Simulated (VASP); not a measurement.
# K (Cmcm) in VASP: a series of runs

Runs on K. Level: LDA. Tasks: single point.

Program: VASP 6.6.1. These are calculated values, not measurements. Logs are shortened: lines on timing, memory, paths and dates and some standing lists are left out, and cuts for length are marked.

## (1) The cell of the first run

Symmetry: Cmcm, No. 63, orthorhombic system. The conventional cell has a = 4.876 Å, b = 8.095 Å, c = 7.812 Å, α = 90.00°, β = 90.00°, γ = 90.00°.

## (2) Single point, LDA

File INCAR:

```
PREC = Accurate
ENCUT = 520
EDIFF = 1E-6
ISMEAR = 0
SIGMA = 0.15
LREAL = F
LASPH = T
NELM = 60
ALGO = Fast
ISIF = 2
LWAVE = F
LCHARG = T
GGA = CA
LELF = T
LVHAR = T
NBANDS = 16
```

File KPOINTS:

```
Automatic mesh
0
Gamma
  12 12 6
```

File POSCAR:

```
K
1.0
    2.4379623500     -4.0476104500      0.0000000000
    2.4379623500      4.0476104500      0.0000000000
    0.0000000000      0.0000000000      7.8117980100
K
2
Direct
    0.8206130200      0.1793869800      0.2500000000
    0.1793869800      0.8206130200      0.7500000000
```

Potentials or basis: VASP PAW LDA potentials, release 64 (K_sv).

The run is started by

```
> cat potpaw_LDA.64/K_sv/POTCAR > POTCAR
> mpirun -np 1 vasp_std > vasp.out
```

OUTCAR:

```text
PREC = Accurate
   ENCUT = 520
   EDIFF = 1E-6
   ISMEAR = 0
   LREAL = F
   LASPH = T
   NELM = 60
   ISIF = 2
   GGA = CA

 ion  position               nearest neighbor table
   1  0.821  0.179  0.250-
   2  0.179  0.821  0.750-

  LATTYP: Found a base centered orthorhombic cell.
 ALAT       =     4.8759247000
 B/A-ratio  =     1.6602432150
 C/A-ratio  =     1.6021162119

  Lattice vectors:

 A1 = (   2.4379623500,  -4.0476104500,   0.0000000000)
 A2 = (   2.4379623500,   4.0476104500,   0.0000000000)
 A3 = (   0.0000000000,   0.0000000000,   7.8117980100)

Analysis of symmetry for initial positions (statically):
=====================================================================
 Subroutine PRICEL returns:
 Original cell was already a primitive cell.

 Routine SETGRP: Setting up the symmetry group for a
 base centered orthorhombic supercell.

 Subroutine GETGRP returns: Found  8 space group operations
 (whereof  4 operations were pure point group operations)
 out of a pool of  8 trial point group operations.

The static configuration has the point symmetry C_2h.
 The point group associated with its full space group is D_2h.

Analysis of symmetry for dynamics (positions and initial velocities):
=====================================================================
 Subroutine PRICEL returns:
 Original cell was already a primitive cell.

 Routine SETGRP: Setting up the symmetry group for a
 base centered orthorhombic supercell.

 Subroutine GETGRP returns: Found  8 space group operations
 (whereof  4 operations were pure point group operations)
 out of a pool of  8 trial point group operations.

The dynamic configuration has the point symmetry C_2h.
 The point group associated with its full space group is D_2h.

 Subroutine INISYM returns: Found  8 space group operations
 (whereof  4 operations are pure point group operations),
 and found     1 'primitive' translations

----------------------------------------------------------------------------------------

                                     Primitive cell

  volume of cell :     154.1724

  direct lattice vectors                    reciprocal lattice vectors
     2.437962350 -4.047610450  0.000000000     0.205089303 -0.123529674  0.000000000
     2.437962350  4.047610450  0.000000000     0.205089303  0.123529674  0.000000000
     0.000000000  0.000000000  7.811798010     0.000000000  0.000000000  0.128011502

  length of vectors
     4.725125477  4.725125477  7.811798010     0.239418468  0.239418468  0.128011502

  position of ions in fractional coordinates (direct lattice)
     0.820613020  0.179386980  0.250000000
     0.179386980  0.820613020  0.750000000

  ion indices of the primitive-cell ions
   primitive index   ion index
                 1           1
                 2           2

----------------------------------------------------------------------------------------

 KPOINTS: Automatic mesh

Automatic generation of k-mesh.
 Grid dimensions read from file:
 generate k-points for:   12   12    6

 Generating k-lattice:

  Cartesian coordinates                     Fractional coordinates (reciprocal lattice)
     0.017090775 -0.010294140  0.000000000     0.083333333 -0.000000000  0.000000000
     0.017090775  0.010294140  0.000000000    -0.000000000  0.083333333  0.000000000
     0.000000000  0.000000000  0.021335250     0.000000000  0.000000000  0.166666667

  Length of vectors
     0.019951539  0.019951539  0.021335250

  Shift w.r.t. Gamma in fractional coordinates (k-lattice)
     0.000000000  0.000000000  0.000000000

 Subroutine IBZKPT returns following result:
 ===========================================

 Found    172 irreducible k-points:

 Following reciprocal coordinates:
            Coordinates               Weight
  0.000000  0.000000  0.000000      1.000000
  0.083333  0.000000  0.000000      4.000000
  0.166667 -0.000000  0.000000      4.000000
  0.250000  0.000000  0.000000      4.000000
  0.333333  0.000000  0.000000      4.000000
  0.416667 -0.000000  0.000000      4.000000
[... 16 lines left out ...]
  0.500000  0.166667  0.000000      4.000000
 -0.416667  0.166667  0.000000      4.000000
 [... further k-points ...]
   k-points           NKPTS =    172   k-points in BZ     NKDIM =    172   number of bands    NBANDS=     16
   number of dos      NEDOS =    301   number of ions     NIONS =      2
   total plane-waves  NPLWV =  77760
   dimension x,y,z NGX =    36 NGY =   36 NGZ =   60
   dimension x,y,z NGXF=    72 NGYF=   72 NGZF=  120
   ions per type =               2
   NGX,Y,Z   is equivalent  to a cutoff of  12.67, 12.67, 12.77 a.u.
   NGXF,Y,Z  is equivalent  to a cutoff of  25.33, 25.33, 25.54 a.u.
 SYSTEM =  unknown system
   PREC   = accura    normal or accurate (medium, high low for compatibility)
   ISTART =      0    job   : 0-new  1-cont  2-samecut
   ICHARG =      2    charge: 1-file 2-atom 10-const
   ISPIN  =      1    spin polarized calculation?
   LNONCOLLINEAR =      F non collinear calculations
   LSORBIT =      F    spin-orbit coupling
   LASPH  =      T    aspherical Exc in radial PAW
   ENCUT  =  520.0 eV  38.22 Ry    6.18 a.u.   8.79  8.79 14.52*2*pi/ulx,y,z
   NELM   =     60;   NELMIN=  2; NELMDL= -5     # of ELM steps
   EDIFF  = 0.1E-05   stopping-criterion for ELM
   LREAL  =      F    real-space projection
   EDIFFG = 0.1E-04   stopping-criterion for IOM
   NSW    =      0    number of steps for IOM
   IBRION =     -1    ionic relax: 0-MD 1-quasi-New 2-CG
   NFREE  =      0    steps in history (QN), initial steepest desc. (CG)
   ISIF   =      2    stress and relaxation
   ISYM   =      2    0-nonsym 1-usesym 2-fastsym
   POTIM  = 0.5000    time-step for ionic-motion
   TEBEG  =    0.0;   TEEND  =   0.0 temperature during run
   PSTRESS=    0.0 pullay stress
   NELECT =      18.0000    total number of electrons
   NUPDOWN=      -1.0000    fix difference up-down
   EMIN   =  10.00;   EMAX   =-10.00  energy-range for DOS
   EFERMI =   0.00;   METHOD = LEGACY
   ISMEAR =     0;   SIGMA  =   0.15  broadening in eV -4-tet -1-fermi 0-gaus
   EFERMI_NEDOS =   21; number of points for ismear=-14 and -15
   IALGO  =     68    algorithm
   IMIX   =      4    mixing-type and parameters
     AMIX     =   0.40;   BMIX     =  1.00
     AMIX_MAG =   1.60;   BMIX_MAG =  1.00
  volume/ion in A,a.u.               =      77.09       520.20
  Fermi-wavevector in a.u.,A,eV,Ry     =   0.800135  1.512036  8.710674  0.640216
  Thomas-Fermi vector in A             =   1.907373
   LORBIT       =      0    0 simple, 1 ext, 2 COOP (PROOUT), +10 PAW based schemes
   GGA     = CA    functional components
   LHFCALC =     F    Hartree Fock is set to
   AEXX    =    0.0000 exact exchange contribution
   IVDW    =     0    specifies the selected vdW correction
   LEPSILON=     F    determine dielectric tensor
   LRPA    =     F    only Hartree local field effects (RPA)
 non-spin polarized calculation
 RMM-DIIS sequential band-by-band and
 Gauss-broadening in eV      SIGMA  =   0.15
  energy-cutoff  :      520.00
  volume of cell :      154.17
 maximum number of plane-waves:      4174
   NGX = 17   NGY = 17   NGZ = 29

 number of electron      18.0000000 magnetization

 Free energy of the ion-electron system (eV)
  ---------------------------------------------------
  ext. energy  EPLUGINS =         0.00000000
  ---------------------------------------------------
  free energy    TOTEN  =        -2.28717643 eV

  energy without entropy =       -2.27000110  energy(sigma->0) =       -2.27858876

 E-fermi :  -0.4093     XC(G=0):  -5.7488

 val. band max:       -0.4374060921   @ k =   0.5000   0.2500   0.3333
 cond. band min:      -0.4067213096   @ k =   0.5000   0.1667   0.3333
 fundamental gap:      0.0306847826
 Fermi energy:        -0.4093079954

 k-point     1 :       0.0000    0.0000    0.0000
  band No.  band energies     occupation
      1     -32.2510      2.00000
      2     -32.2478      2.00000
      3     -15.9924      2.00000
      4     -15.9452      2.00000
      5     -15.9401      2.00000
      6     -15.9347      2.00000
[... 8 lines left out ...]
     15       3.8338      0.00000
     16       4.0035      0.00000

 k-point     2 :       0.0833    0.0000    0.0000
  band No.  band energies     occupation
      1     -32.2508      2.00000
      2     -32.2477      2.00000
      3     -15.9911      2.00000
      4     -15.9474      2.00000
      5     -15.9417      2.00000
      6     -15.9377      2.00000
[... 8 lines left out ...]
     15       3.8917      0.00000
     16       4.0384      0.00000

 k-point     3 :       0.1667   -0.0000    0.0000
  band No.  band energies     occupation
      1     -32.2503      2.00000
      2     -32.2475      2.00000
      3     -15.9873      2.00000
      4     -15.9546      2.00000
      5     -15.9460      2.00000
      6     -15.9446      2.00000
[... 8 lines left out ...]
     15       3.7375      0.00000
     16       3.9953      0.00000

 k-point     4 :       0.2500    0.0000    0.0000
  band No.  band energies     occupation
      1     -32.2495      2.00000
      2     -32.2472      2.00000
      3     -15.9817      2.00000
      4     -15.9652      2.00000
      5     -15.9571      2.00000
      6     -15.9478      2.00000
[... 8 lines left out ...]
     15       3.8988      0.00000
     16       3.9141      0.00000
[... 324 lines left out ...]
 k-point    22 :       0.4167    0.1667    0.0000
  band No.  band energies     occupation
      1     -32.2475      2.00000
      2     -32.2469      2.00000
      3     -15.9834      2.00000
      4     -15.9756      2.00000
      5     -15.9625      2.00000
      6     -15.9606      2.00000
[... 8 lines left out ...]
     15       3.0087      0.00000
     16       3.2229      0.00000

 k-point    23 :       0.5000    0.1667    0.0000
  band No.  band energies     occupation
      1     -32.2478      2.00000
      2     -32.2468      2.00000
      3     -15.9823      2.00000
      4     -15.9762      2.00000
      5     -15.9668      2.00000
      6     -15.9582      2.00000
[... 8 lines left out ...]
     15       3.0762      0.00000
     16       3.5238      0.00000

 k-point    24 :      -0.4167    0.1667    0.0000
  band No.  band energies     occupation
      1     -32.2484      2.00000
      2     -32.2467      2.00000
      3     -15.9765      2.00000
      4     -15.9732      2.00000
      5     -15.9731      2.00000
      6     -15.9544      2.00000
[... 8 lines left out ...]
     15       3.2158      0.00000
     16       3.8610      0.00000

 [... further k-points ...]

------------------------ aborting loop because EDIFF is reached ----------------------------------------

  FORCE on cell =-STRESS in cart. coord.  units (eV):
  Direction    XX          YY          ZZ          XY          YZ          ZX
  --------------------------------------------------------------------------------------
  -------------------------------------------------------------------------------------
  Total       -0.5809569     -0.5334883     -0.5739799      0.0000000      0.0000000      0.0000000
  in kB       -6.0373697     -5.5440710     -5.9648647      0.0000000      0.0000000      0.0000000
  external PRESSURE =      -5.8487685 kB  Pullay stress =       0.0000000 kB

 VOLUME and BASIS-vectors are now :
 -----------------------------------------------------------------------------
  energy-cutoff  :      520.00
  volume of cell :      154.17
      direct lattice vectors                 reciprocal lattice vectors
     2.437962350 -4.047610450  0.000000000     0.205089303 -0.123529674  0.000000000
     2.437962350  4.047610450  0.000000000     0.205089303  0.123529674  0.000000000
     0.000000000  0.000000000  7.811798010     0.000000000  0.000000000  0.128011502

 POSITION                                       TOTAL-FORCE (eV/Angst)
 -----------------------------------------------------------------------------------
      2.43796     -2.59543      1.95295         0.000000     -0.002996      0.000000
      2.43796      2.59543      5.85885         0.000000      0.002996     -0.000000
 -----------------------------------------------------------------------------------
    total drift:                               -0.000000     -0.000000      0.000000

  FREE ENERGIE OF THE ION-ELECTRON SYSTEM (eV)
  ---------------------------------------------------
  free  energy   TOTEN  =        -2.2871764291 eV

  energy  without entropy=       -2.2700010977  energy(sigma->0) =       -2.27858876
```

Run time: 4.5 min. Hardware: 1 thread of Intel Xeon Platinum 8259CL at 2.50GHz (Skylake/Cascade Lake), shared host; peak memory 0.45 GiB.

What came out:

```
Free energy            : -2.2872 eV
Pressure               : -0.6 GPa
Band gap on the k mesh : zero (bands 9 and 10 overlap by 2.61 eV)
```

Forces in eV/Å, atoms in the order of the input:
```
K    0.000 -0.003  0.000
K    0.000  0.003  0.000
```

Levels at points of the mesh, in eV from the Fermi level:
| k point | band 5 | band 6 | band 7 | band 8 | band 9 | band 10 | band 11 | band 12 | band 13 | band 14 |
| --- | --- | --- | --- | --- | --- | --- | --- | --- | --- | --- |
| (0.00, 0.00, 0.00) | -15.53 | -15.53 | -15.53 | -15.52 | -2.09 | 0.27 | 0.59 | 3.76 | 3.99 | 4.14 |
| (0.50, 0.00, 0.00) | -15.56 | -15.54 | -15.54 | -15.53 | 0.07 | 0.24 | 1.68 | 1.97 | 2.16 | 2.59 |
| (0.50, 0.50, 0.00) | -15.56 | -15.55 | -15.54 | -15.53 | 0.17 | 0.39 | 1.66 | 1.91 | 2.44 | 2.75 |
| (0.00, 0.00, 0.50) | -15.53 | -15.53 | -15.53 | -15.53 | -1.40 | -1.40 | 2.68 | 2.68 | 3.87 | 3.87 |
| (0.50, 0.00, 0.50) | -15.54 | -15.54 | -15.54 | -15.54 | 0.56 | 0.56 | 0.84 | 0.84 | 3.00 | 3.00 |
| (0.50, 0.50, 0.50) | -15.54 | -15.54 | -15.54 | -15.54 | 0.69 | 0.69 | 0.94 | 0.94 | 3.03 | 3.03 |

## (3) Single point, LDA

File INCAR:

```
SYSTEM = K
PREC = Accurate
ENCUT = 520
EDIFF = 1E-7
ISMEAR = 0
SIGMA = 0.15
LREAL = .FALSE.
LASPH = .TRUE.
NELM = 80
ALGO = Fast
ISIF = 2
LWAVE = .FALSE.
LCHARG = .FALSE.
GGA = CA
NBANDS = 16
```

File KPOINTS:

```
Automatic mesh
0
G
  12 12 8
  0 0 0
```

POSCAR is that of step 2.

Potentials or basis: VASP PAW LDA potentials, release 64 (K_sv).

The run is started by

```
> cat potpaw_LDA.64/K_sv/POTCAR > POTCAR
> mpirun -np 1 vasp_std > vasp.out
```

OUTCAR:

```text
SYSTEM = K
   PREC = Accurate
   ENCUT = 520
   EDIFF = 1E-7
   ISMEAR = 0
   LREAL = .FALSE.
   LASPH = .TRUE.
   NELM = 80
   ISIF = 2
   GGA = CA

 ion  position               nearest neighbor table
   1  0.821  0.179  0.250-
   2  0.179  0.821  0.750-

  LATTYP: Found a base centered orthorhombic cell.
 ALAT       =     4.8759247000
 B/A-ratio  =     1.6602432150
 C/A-ratio  =     1.6021162119

  Lattice vectors:

[... 642 lines left out ...]
     16       3.8611      0.00000

 [... further k-points ...]

------------------------ aborting loop because EDIFF is reached ----------------------------------------

  FORCE on cell =-STRESS in cart. coord.  units (eV):
  Direction    XX          YY          ZZ          XY          YZ          ZX
  --------------------------------------------------------------------------------------
  -------------------------------------------------------------------------------------
  Total       -0.5651049     -0.5186992     -0.5779514      0.0000000      0.0000000      0.0000000
  in kB       -5.8726347     -5.3903804     -6.0061367      0.0000000      0.0000000      0.0000000
  external PRESSURE =      -5.7563839 kB  Pullay stress =       0.0000000 kB

 VOLUME and BASIS-vectors are now :
 -----------------------------------------------------------------------------
  energy-cutoff  :      520.00
  volume of cell :      154.17
      direct lattice vectors                 reciprocal lattice vectors
     2.437962350 -4.047610450  0.000000000     0.205089303 -0.123529674  0.000000000
     2.437962350  4.047610450  0.000000000     0.205089303  0.123529674  0.000000000
     0.000000000  0.000000000  7.811798010     0.000000000  0.000000000  0.128011502

 POSITION                                       TOTAL-FORCE (eV/Angst)
 -----------------------------------------------------------------------------------
      2.43796     -2.59543      1.95295         0.000000     -0.002848      0.000000
      2.43796      2.59543      5.85885         0.000000      0.002848     -0.000000
 -----------------------------------------------------------------------------------
    total drift:                               -0.000000     -0.000000      0.000000

  FREE ENERGIE OF THE ION-ELECTRON SYSTEM (eV)
  ---------------------------------------------------
  free  energy   TOTEN  =        -2.2760626093 eV

  energy  without entropy=       -2.2592573527  energy(sigma->0) =       -2.26765998
```

stdout:

```text
POSCAR found type information on POSCAR K
 POSCAR found :  1 types and       2 ions
 scaLAPACK will be used
 LDA part: xc-table for (Slater(with rela. corr.)+CA(PZ))
 , standard interpolation
[... 21 lines left out ...]
WARNING in EDDRMM: call to ZHEGV failed, returncode =   6  3     11
WARNING in EDDRMM: call to ZHEGV failed, returncode =   6  3     12
WARNING in EDDRMM: call to ZHEGV failed, returncode =   8  4     15
 num prob WARNING in EDDRMM: call to ZHEGV failed, returncode =   8  4     13
WARNING in EDDRMM: call to ZHEGV failed, returncode =   6  3     13
WARNING in EDDRMM: call to ZHEGV failed, returncode =   8  4     12
 num prob  num prob  num prob  num prob  num prob  num prob  num prob  num prob  num prob  num prob  num prob  num prob  num prob  num prob  num prob  num prob  num prob  num prob  num prob  num prob  num prob  num prob  num prob  num prob  num prob RMM:  17    -0.227606260933E+01   -0.13803E-07   -0.14244E-07  7641   0.220E-03
```

Run time: 8.4 min. Hardware: 1 thread of Intel Xeon Platinum 8259CL at 2.50GHz (Skylake/Cascade Lake), shared host; peak memory 0.51 GiB.

Results:

```
Free energy            : -2.2761 eV
Pressure               : -0.6 GPa
Band gap on the k mesh : zero (bands 9 and 10 overlap by 2.61 eV)
```

Forces on the atoms (eV/Å):
```
K    0.000 -0.003  0.000
K    0.000  0.003  0.000
```

Levels at points of the mesh, in eV from the Fermi level:
| k point | band 7 | band 8 | band 9 | band 10 | band 11 | band 12 |
| --- | --- | --- | --- | --- | --- | --- |
| (0.00, 0.00, 0.00) | -15.54 | -15.54 | -2.11 | 0.26 | 0.57 | 3.74 |
| (0.50, 0.00, 0.00) | -15.55 | -15.55 | 0.05 | 0.23 | 1.67 | 1.95 |
| (0.50, 0.50, 0.00) | -15.55 | -15.55 | 0.16 | 0.38 | 1.64 | 1.89 |
| (0.00, 0.00, 0.50) | -15.54 | -15.54 | -1.42 | -1.42 | 2.66 | 2.66 |
| (0.50, 0.00, 0.50) | -15.55 | -15.55 | 0.55 | 0.55 | 0.82 | 0.82 |
| (0.50, 0.50, 0.50) | -15.55 | -15.55 | 0.68 | 0.68 | 0.93 | 0.93 |

The gap in the log of VASP goes by the Fermi energy; the results here count the filled bands.